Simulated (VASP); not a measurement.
Wanted: the native input for a VASP 6.6.1 run.

| Property | Result |
| --- | --- |
| Task | single point |
| Functional | PBE |
| Potentials or basis | VASP PAW PBE potentials, release 64 (Si, C, O) |
| Cutoff | 520 eV |
| k mesh | 1 × 1 × 1 |
| Occupations | fermi-dirac, width 0.01 eV |
| Spin | no spin polarisation |
| Dipole correction | no |
| Further INCAR settings | LREAL = Auto; ALGO = Normal; EDIFF = 1e-06; NBANDS = 89 |

The structure of Si16C16O (a cell with a defect) lies in POSCAR:

```
Si16C16O
1.0
    6.1879230296      0.0000000560      0.0000000000
   -3.0939615633      5.3588985123      0.0000000000
    0.0000000000      0.0000000000     10.1287833600
Si C O
16 16 1
Direct
    0.3318612824      0.1518508447      0.9354713308
    0.1586181418      0.3307895009      0.4374317728
   -0.0077848311     -0.0009839254      0.6869809985
   -0.0025745713     -0.0035291881      0.1851017220
    0.2883631908      0.6874668490      0.9185014017
    0.1604248797      0.8307099952      0.4351347443
   -0.0200422645      0.4998237296      0.6819484796
   -0.0009888061      0.4953136388      0.1856043624
    0.8302582475      0.1630418782      0.9324325827
    0.6606083908      0.3276805251      0.4365614120
    0.4911957697      0.0040538492      0.6802423072
    0.4957221309     -0.0133543651      0.1862340158
    0.8373631237      0.6673415710      0.9385620734
    0.6614922571      0.8305953599      0.4372740564
    0.4820190843      0.5006764394      0.6901514445
    0.5048168689      0.4873112542      0.1994663083
    0.3289681949      0.1664109296      0.7469221593
    0.1664185514      0.3303318306      0.2466933921
   -0.0048894256     -0.0033184879      0.4981142824
   -0.0004807389      0.0031277763     -0.0032321537
    0.3080877228      0.6765934276      0.7345400894
    0.1622974162      0.8287941110      0.2442994453
   -0.0106497405      0.4979556163      0.4955346532
   -0.0141242426      0.4938534201     -0.0038733330
    0.8269464129      0.1670918763      0.7426079663
    0.6690674156      0.3187619320      0.2509788348
    0.4945489347     -0.0020795787      0.4942965682
    0.4965342513     -0.0238556246     -0.0045934183
    0.8123654102      0.6657594899      0.7508608140
    0.6647845828      0.8244636202      0.2481842620
    0.4912482725      0.4969240121      0.4986026907
    0.5419968772      0.4552291310      0.0190168023
    0.3687826518      0.4776691633      0.9400389078
```

The input as run:

INCAR

```
ALGO = Normal ; EDIFF = 1E-6
ENCUT = 520 ; GGA = PE
GGA_COMPAT = F ; ISIF = 2
ISMEAR = -1 ; LASPH = T
LCHARG = F ; LREAL = Auto
LWAVE = F ; NBANDS = 89
NELM = 120 ; PREC = Accurate
SIGMA = 0.01
```

KPOINTS

```
k-points
0
Gamma
  1 1 1
```

Potentials or basis: VASP PAW PBE potentials, release 64 (Si, C, O).

Command:

```bash
$ cat potpaw_PBE.64/Si/POTCAR potpaw_PBE.64/C/POTCAR potpaw_PBE.64/O/POTCAR > POTCAR
$ mpirun -np 1 vasp_gam > vasp.out
```

It gave:

```yaml
Pressure: 9.2 GPa
Largest_force: 0.147 eV/Å
Band_gap_on_the_k_mesh: 1.63 eV
```

Caveat: the k points lie up to 1.17 Å⁻¹ apart.

Wall time 43 s on 1 thread of Intel(R) Xeon(R) 6975P-C (Granite Rapids), with other jobs on the host, peak memory 0.4 GiB.
